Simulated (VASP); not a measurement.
# KCl (P6_3/mmc) in VASP: a series of runs

KCl is run at these levels: PBE-based screened hybrid with 35 % exact exchange, HSE06; tasks: single point.

Everything below comes from runs of VASP 6.6.1. Logs are shortened: lines on timing, memory, paths and dates and some standing lists are left out, and cuts for length are marked.

## 1. The cell of the first run

Symmetry: P6_3/mmc, No. 194, hexagonal system. The conventional cell has a = 5.344 Å, b = 5.344 Å, c = 6.239 Å, α = 90.00°, β = 90.00°, γ = 120.00°. K (site symmetry -6m2) has 5 Cl at 3.09 to 3.12 Å within 4.1 Å. Cl (site symmetry -6m2) has 5 K at 3.09 to 3.12 Å within 4.1 Å.

## 2. Single point, PBE-based screened hybrid with 35 % exact exchange

POSCAR reads:

```
KCl
1.0
    5.3438034984      0.0000000000      0.0000000000
   -2.6719017492      4.6278695824      0.0000000000
    0.0000000000      0.0000000000      6.2391671764
K Cl
2 2
Direct
    0.3333333333      0.6666666667     -0.0625000000
    0.6666666667      0.3333333333      0.4375000000
    0.3333333333      0.6666666667      0.4375000000
    0.6666666667      0.3333333333      0.9375000000
```

INCAR.step1 reads:

```
SYSTEM = KCl
PREC = Accurate ; ENCUT = 520
EDIFF = 1E-5 ; ISMEAR = 0
SIGMA = 0.01 ; LREAL = .FALSE.
LASPH = .TRUE. ; NELM = 100
ALGO = Normal ; ISIF = 2
LWAVE = .TRUE. ; LCHARG = .FALSE.
NBANDS = 24 ; GGA = PE
KPAR = 2
```

INCAR.step2 reads:

```
SYSTEM = KCl
PREC = Accurate ; ENCUT = 520
EDIFF = 1E-7 ; ISMEAR = 0
SIGMA = 0.01 ; LREAL = .FALSE.
LASPH = .TRUE. ; NELM = 100
ALGO = Normal ; ISIF = 2
LWAVE = .FALSE. ; LCHARG = .FALSE.
GGA = PE ; LHFCALC = .TRUE.
AEXX = 0.35 ; HFSCREEN = 0.3
PRECFOCK = Normal ; NBANDS = 24
ISTART = 1 ; KPAR = 2
```

KPOINTS reads:

```
Automatic mesh
0
G
  6 6 2
  0 0 0
```

Potentials or basis: VASP PAW PBE potentials, release 64 (K_sv, Cl).

The run is started by

```sh
$ cat potpaw_PBE.64/K_sv/POTCAR potpaw_PBE.64/Cl/POTCAR > POTCAR
$ cp INCAR.step1 INCAR
$ mpirun -np 2 vasp_std > vasp.out
$ cp INCAR.step2 INCAR
$ mpirun -np 2 vasp_std > vasp.out
```

OUTCAR:

```text
SYSTEM = KCl
   PREC = Accurate
   ENCUT = 520
   EDIFF = 1E-7
   ISMEAR = 0
   LREAL = .FALSE.
   LASPH = .TRUE.
   NELM = 100
   ISIF = 2
   GGA = PE
   LHFCALC = .TRUE.
   AEXX = 0.35
   HFSCREEN = 0.3
   PRECFOCK = Normal
   ISTART = 1

 ion  position               nearest neighbor table
   1  0.333  0.667  0.938-   4 3.09   4 3.09   4 3.09   3 3.12   3 3.12
   2  0.667  0.333  0.438-   3 3.09   3 3.09   3 3.09   4 3.12   4 3.12
   3  0.333  0.667  0.438-   2 3.09   2 3.09   2 3.09   1 3.12   1 3.12
   4  0.667  0.333  0.938-   1 3.09   1 3.09   1 3.09   2 3.12   2 3.12

  LATTYP: Found a hexagonal cell.
 ALAT       =     5.3438034984
 C/A-ratio  =     1.1675517594

  Lattice vectors:

 A1 = (   5.3438034984,   0.0000000000,   0.0000000000)
 A2 = (  -2.6719017492,   4.6278695824,   0.0000000000)
 A3 = (   0.0000000000,   0.0000000000,   6.2391671764)

Analysis of symmetry for initial positions (statically):
=====================================================================
 Subroutine PRICEL returns:
 Original cell was already a primitive cell.

 Routine SETGRP: Setting up the symmetry group for a
 hexagonal supercell.

 Subroutine GETGRP returns: Found 24 space group operations
 (whereof  6 operations were pure point group operations)
 out of a pool of 24 trial point group operations.

The static configuration has the point symmetry C_3v.
 The point group associated with its full space group is D_6h.

Analysis of symmetry for dynamics (positions and initial velocities):
=====================================================================
 Subroutine PRICEL returns:
 Original cell was already a primitive cell.

 Routine SETGRP: Setting up the symmetry group for a
 hexagonal supercell.

 Subroutine GETGRP returns: Found 24 space group operations
 (whereof  6 operations were pure point group operations)
 out of a pool of 24 trial point group operations.

The dynamic configuration has the point symmetry C_3v.
 The point group associated with its full space group is D_6h.

 Subroutine INISYM returns: Found 24 space group operations
 (whereof  6 operations are pure point group operations),
 and found     1 'primitive' translations

----------------------------------------------------------------------------------------

                                     Primitive cell

  volume of cell :     154.2973

  direct lattice vectors                    reciprocal lattice vectors
     5.343803498  0.000000000  0.000000000     0.187132629  0.108041074  0.000000000
    -2.671901749  4.627869582  0.000000000     0.000000000  0.216082148  0.000000000
     0.000000000  0.000000000  6.239167176     0.000000000  0.000000000  0.160277802

  length of vectors
     5.343803498  5.343803498  6.239167176     0.216082148  0.216082148  0.160277802

  position of ions in fractional coordinates (direct lattice)
     0.333333333  0.666666667  0.937500000
     0.666666667  0.333333333  0.437500000
     0.333333333  0.666666667  0.437500000
     0.666666667  0.333333333  0.937500000

  ion indices of the primitive-cell ions
   primitive index   ion index
                 1           1
                 2           2
                 3           3
                 4           4

----------------------------------------------------------------------------------------

 KPOINTS: Automatic mesh

Automatic generation of k-mesh.
 Grid dimensions read from file:
 generate k-points for:    6    6    2

 Generating k-lattice:

  Cartesian coordinates                     Fractional coordinates (reciprocal lattice)
     0.031188772  0.018006846  0.000000000     0.166666667  0.000000000  0.000000000
     0.000000000  0.036013691  0.000000000     0.000000000  0.166666667  0.000000000
     0.000000000  0.000000000  0.080138901     0.000000000  0.000000000  0.500000000

  Length of vectors
     0.036013691  0.036013691  0.080138901

  Shift w.r.t. Gamma in fractional coordinates (k-lattice)
     0.000000000  0.000000000  0.000000000

 Subroutine IBZKPT returns following result:
 ===========================================

 Found     14 irreducible k-points:

 Following reciprocal coordinates:
            Coordinates               Weight
  0.000000  0.000000  0.000000      1.000000
  0.166667 -0.000000  0.000000      6.000000
  0.333333 -0.000000  0.000000      6.000000
  0.500000  0.000000  0.000000      3.000000
  0.166667  0.166667  0.000000      6.000000
  0.333333  0.166667  0.000000     12.000000
  0.333333  0.333333  0.000000      2.000000
  0.000000  0.000000  0.500000      1.000000
  0.166667 -0.000000  0.500000      6.000000
  0.333333 -0.000000  0.500000      6.000000
  0.500000  0.000000  0.500000      3.000000
  0.166667  0.166667  0.500000      6.000000
  0.333333  0.166667  0.500000     12.000000
  0.333333  0.333333  0.500000      2.000000
   k-points           NKPTS =     14   k-points in BZ     NKDIM =     72   number of bands    NBANDS=     24
   number of dos      NEDOS =    301   number of ions     NIONS =      4
   total plane-waves  NPLWV =  76800
   dimension x,y,z NGX =    40 NGY =   40 NGZ =   48
   dimension x,y,z NGXF=    80 NGYF=   80 NGZF=   96
   ions per type =               2   2
   NGX,Y,Z   is equivalent  to a cutoff of  12.44, 12.44, 12.79 a.u.
   NGXF,Y,Z  is equivalent  to a cutoff of  24.89, 24.89, 25.58 a.u.
 SYSTEM =  KCl
   PREC   = accura    normal or accurate (medium, high low for compatibility)
   ISTART =      1    job   : 0-new  1-cont  2-samecut
   ICHARG =      0    charge: 1-file 2-atom 10-const
   ISPIN  =      1    spin polarized calculation?
   LNONCOLLINEAR =      F non collinear calculations
   LSORBIT =      F    spin-orbit coupling
   LASPH  =      T    aspherical Exc in radial PAW
   ENCUT  =  520.0 eV  38.22 Ry    6.18 a.u.   9.94  9.94 11.60*2*pi/ulx,y,z
   NELM   =    100;   NELMIN=  2; NELMDL=  0     # of ELM steps
   EDIFF  = 0.1E-06   stopping-criterion for ELM
   LREAL  =      F    real-space projection
   EDIFFG = 0.1E-05   stopping-criterion for IOM
   NSW    =      0    number of steps for IOM
   IBRION =     -1    ionic relax: 0-MD 1-quasi-New 2-CG
   NFREE  =      0    steps in history (QN), initial steepest desc. (CG)
   ISIF   =      2    stress and relaxation
   ISYM   =      3    0-nonsym 1-usesym 2-fastsym
   POTIM  = 0.5000    time-step for ionic-motion
   TEBEG  =    0.0;   TEEND  =   0.0 temperature during run
   PSTRESS=    0.0 pullay stress
   NELECT =      32.0000    total number of electrons
   NUPDOWN=      -1.0000    fix difference up-down
   EMIN   =  10.00;   EMAX   =-10.00  energy-range for DOS
   EFERMI =   0.00;   METHOD = LEGACY
   ISMEAR =     0;   SIGMA  =   0.01  broadening in eV -4-tet -1-fermi 0-gaus
   EFERMI_NEDOS =   21; number of points for ismear=-14 and -15
   IALGO  =     38    algorithm
   IMIX   =      1    mixing-type and parameters
     AMIX     =   0.40;   BMIX     =  1.00
     AMIX_MAG =   1.60;   BMIX_MAG =  1.00
  volume/ion in A,a.u.               =      38.57       260.31
  Fermi-wavevector in a.u.,A,eV,Ry     =   0.969033  1.831208 12.776221  0.939026
  Thomas-Fermi vector in A             =   2.099052
   LORBIT       =      0    0 simple, 1 ext, 2 COOP (PROOUT), +10 PAW based schemes
   GGA     = PE    functional components
   LHFCALC =     T    Hartree Fock is set to
   PRECFOCK=normal    Normal, Fast or Accurate (Low or Medium for compatibility)
   ENCUT4O =  -1.0   cutoff for four orbital integrals eV
   NKREDX  =     1    reduce k-point grid by
   NKREDY  =     1    reduce k-point grid by
   NKREDZ  =     1    reduce k-point grid by
   AEXX    =    0.3500 exact exchange contribution
   HFSCREEN=    0.3000 screening length (either q_TF or 0.3 A-1)
   HFSCREENC=   0.3000 screening length for correlation (either q_TF or 0.3 A-1)
   ENCUTFOCK=  -1.0 apply spherical cutoff to Coloumb kernel
   IVDW    =     0    specifies the selected vdW correction
   LEPSILON=     F    determine dielectric tensor
   LRPA    =     F    only Hartree local field effects (RPA)
 non-spin polarized calculation
 Gauss-broadening in eV      SIGMA  =   0.01
  energy-cutoff  :      520.00
  volume of cell :      154.30
 maximum number of plane-waves:      4176
 NGX is ok and might be reduce to    40

 number of electron      32.0000001 magnetization

 Free energy of the ion-electron system (eV)
  ---------------------------------------------------
  ext. energy  EPLUGINS =         0.00000000
  ---------------------------------------------------
  free energy    TOTEN  =       -15.93262223 eV

  energy without entropy =      -15.93262223  energy(sigma->0) =      -15.93262223

 E-fermi :  -3.6698     XC(G=0):  -5.2477

 val. band max:       -3.7995158989   @ k =   0.0000   0.0000   0.0000
 cond. band min:       2.3860141931   @ k =   0.0000   0.0000   0.0000
 fundamental gap:      6.1855300920
 Fermi energy:        -3.6698244292

 k-point     1 :       0.0000    0.0000    0.0000
  band No.  band energies     occupation
      1     -33.9565      2.00000
      2     -33.9435      2.00000
      3     -17.3958      2.00000
      4     -17.2991      2.00000
      5     -15.6710      2.00000
      6     -15.6271      2.00000
[... 16 lines left out ...]
     23       7.0871      0.00000
     24       7.1437      0.00000

 k-point     2 :       0.1667   -0.0000    0.0000
  band No.  band energies     occupation
      1     -33.9555      2.00000
      2     -33.9440      2.00000
      3     -17.4201      2.00000
      4     -17.3376      2.00000
      5     -15.6629      2.00000
      6     -15.6317      2.00000
[... 16 lines left out ...]
     23       6.9688      0.00000
     24       7.4110      0.00000

 k-point     3 :       0.3333   -0.0000    0.0000
  band No.  band energies     occupation
      1     -33.9530      2.00000
      2     -33.9455      2.00000
      3     -17.4628      2.00000
      4     -17.4125      2.00000
      5     -15.6424      2.00000
      6     -15.6404      2.00000
[... 16 lines left out ...]
     23       7.1851      0.00000
     24       7.2765      0.00000
[... 244 lines left out ...]
 k-point    13 :       0.3333    0.1667    0.5000
  band No.  band energies     occupation
      1     -33.9489      2.00000
      2     -33.9489      2.00000
      3     -17.5544      2.00000
      4     -17.5544      2.00000
      5     -15.6157      2.00000
      6     -15.6157      2.00000
[... 16 lines left out ...]
     23       7.3071      0.00000
     24       7.3071      0.00000

 k-point    14 :       0.3333    0.3333    0.5000
  band No.  band energies     occupation
      1     -33.9488      2.00000
      2     -33.9488      2.00000
      3     -17.5665      2.00000
      4     -17.5665      2.00000
      5     -15.6208      2.00000
      6     -15.6208      2.00000
[... 16 lines left out ...]
     23       7.1942      0.00000
     24       7.1942      0.00000

------------------------ aborting loop because EDIFF is reached ----------------------------------------

  FORCE on cell =-STRESS in cart. coord.  units (eV):
  Direction    XX          YY          ZZ          XY          YZ          ZX
  --------------------------------------------------------------------------------------
  -------------------------------------------------------------------------------------
  Total        0.1576402      0.1576402      0.3205763      0.0000000      0.0000000     -0.0000000
  in kB        1.6368900      1.6368900      3.3287699      0.0000000      0.0000000     -0.0000000
  external PRESSURE =       2.2008499 kB  Pullay stress =       0.0000000 kB

 VOLUME and BASIS-vectors are now :
 -----------------------------------------------------------------------------
  energy-cutoff  :      520.00
  volume of cell :      154.30
      direct lattice vectors                 reciprocal lattice vectors
     5.343803498  0.000000000  0.000000000     0.187132629  0.108041074  0.000000000
    -2.671901749  4.627869582  0.000000000     0.000000000  0.216082148  0.000000000
     0.000000000  0.000000000  6.239167176     0.000000000  0.000000000  0.160277802

 POSITION                                       TOTAL-FORCE (eV/Angst)
 -----------------------------------------------------------------------------------
     -0.00000      3.08525      5.84922         0.000000      0.000000      0.000000
      2.67190      1.54262      2.72964        -0.000000     -0.000000     -0.000000
     -0.00000      3.08525      2.72964         0.000000     -0.000000     -0.000000
      2.67190      1.54262      5.84922        -0.000000      0.000000     -0.000000
 -----------------------------------------------------------------------------------
    total drift:                                0.000001      0.000000      0.000005

  FREE ENERGIE OF THE ION-ELECTRON SYSTEM (eV)
  ---------------------------------------------------
  free  energy   TOTEN  =       -15.9326222268 eV

  energy  without entropy=      -15.9326222268  energy(sigma->0) =      -15.93262223
```

Wall time 66 min (2 MPI ranks of Intel Xeon Platinum 8259CL at 2.50GHz (Skylake/Cascade Lake), shared host); peak memory 0.42 GiB.

What came out:

| Quantity | Value |
| --- | --- |
| Free energy | -15.9326 eV |
| Pressure | 0.2 GPa |
| Band gap on the k mesh | 6.19 eV |

Caveat: the k points lie up to 0.50 Å⁻¹ apart; the structure was generated, so it needn't be the stable form of KCl; the PAW data sets were made with another functional, which shifts forces and pressure a little. A k mesh can miss the band edges.

## 3. Single point, HSE06

POSCAR is that of step 2.

INCAR.step1 reads:

```
PREC = Accurate
ENCUT = 520
EDIFF = 1E-5
ISMEAR = 0
SIGMA = 0.01
LREAL = False
LASPH = True
NELM = 80
ALGO = Normal
ISIF = 2
LWAVE = True
LCHARG = False
NBANDS = 24
GGA = PE
KPAR = 2
```

INCAR.step2 reads:

```
PREC = Accurate
ENCUT = 520
EDIFF = 1E-6
ISMEAR = 0
SIGMA = 0.01
LREAL = False
LASPH = True
NELM = 80
ALGO = Normal
ISIF = 2
LWAVE = False
LCHARG = False
GGA = PE
LHFCALC = True
HFSCREEN = 0.2079
PRECFOCK = Normal
NBANDS = 24
ISTART = 1
KPAR = 2
```

KPOINTS reads:

```
regular mesh
0
Gamma
  6 6 2
```

Potentials or basis: VASP PAW PBE potentials, release 64 (K_sv, Cl).

The run is started by

```sh
$ cat potpaw_PBE.64/K_sv/POTCAR potpaw_PBE.64/Cl/POTCAR > POTCAR
$ cp INCAR.step1 INCAR
$ mpirun -np 2 vasp_std > vasp.out
$ cp INCAR.step2 INCAR
$ mpirun -np 2 vasp_std > vasp.out
```

Run time: 39 min. Hardware: 2 MPI ranks of Intel Xeon Platinum 8259CL at 2.50GHz (Skylake/Cascade Lake), shared host; peak memory 0.42 GiB.

Results (log left out):

| Quantity | Value |
| --- | --- |
| Free energy | -15.5504 eV |
| Pressure | 0.3 GPa |
| Band gap on the k mesh | 6.01 eV |

Stress tensor (GPa, compression positive):
```
0.24 0.00 0.00
0.00 0.24 0.00
0.00 0.00 0.42
```

Levels at points of the mesh, in eV from the valence-band top:
```tsv
k point	band 14	band 15	band 16	band 17	band 18	band 19
(0.00, 0.00, 0.00)	-0.28	-0.28	0.00	6.01	9.41	9.71
(0.50, 0.00, 0.00)	-0.40	-0.22	-0.14	7.71	8.67	8.68
(0.00, 0.00, 0.50)	-0.38	-0.38	-0.38	7.31	7.31	10.86
(0.50, 0.00, 0.50)	-0.32	-0.28	-0.28	8.15	8.15	10.04
```

Caveat: the k points lie up to 0.50 Å⁻¹ apart; the structure was generated, so it needn't be the stable form of KCl; the PAW data sets were made with another functional, which shifts forces and pressure a little. A k mesh can miss the band edges.
